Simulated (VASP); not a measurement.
TiN (rocksalt type):

```
Ti N
1.0
     0.00000    2.15443    2.15443
     2.15443    0.00000    2.15443
     2.15443    2.15443    0.00000
Ti N
1 1
Direct
  0.00000 0.00000 0.00000
  0.50000 0.50000 0.50000
```

- Program: VASP 6.6.1
- Task: relaxation of cell and atoms
- Functional: PBEsol
- Potentials or basis: VASP PAW PBE potentials, release 64 (Ti_sv, N)
- Cutoff: 600 eV
- k mesh: 17 × 17 × 17
- Occupations: fermi-dirac, width 0.1 eV
- Spin: no spin polarisation

At the start: pressure -18.5 GPa; volume 10.00 Å³/atom.

How do energy, volume and symmetry change on relaxing?

Over 7 steps the energy falls by 43.0 meV/atom and the volume is 9.30 Å³/atom (-7.0 %); space group Fm-3m (No. 225, to 0.1 Å) before and after.

Step by step:
```tsv
step	energy change (eV)	largest force (eV/Å)	pressure (GPa)	volume (Å³)
1	0.0000	0.0000	-18.54	20.00
2	0.1002	0.0000	36.83	16.83
3	-0.0860	0.0000	-0.54	18.64
4	-0.0861	0.0000	-0.11	18.61
5	-0.0861	0.0000	0.33	18.58
6	-0.0861	0.0000	-0.34	18.63
7	-0.0861	0.0000	-0.01	18.60
```

Final structure:
```yaml
crystal:
  lattice:
    - [0.00000, 2.10302, 2.10302]
    - [2.10302, 0.00000, 2.10302]
    - [2.10302, 2.10302, 0.00000]
  atoms:
    - { symbol: Ti, position: [0.00000, 0.00000, 0.00000] }
    - { symbol: N, position: [0.50000, 0.50000, 0.50000] }
```

Caveat: the PAW data sets were made with another functional, which shifts forces and pressure a little; an odd number of electrons without spin polarisation forces a metal; a magnetic or distorted state may lie lower.

Time and hardware: the PBEsol cell relaxation behind this (2 atoms in its input) took 2.5 min of wall time on one MPI rank of Intel Xeon (Emerald Rapids). The command was `mpirun -np 1 vasp_std > vasp.out`. The host was shared with other jobs.
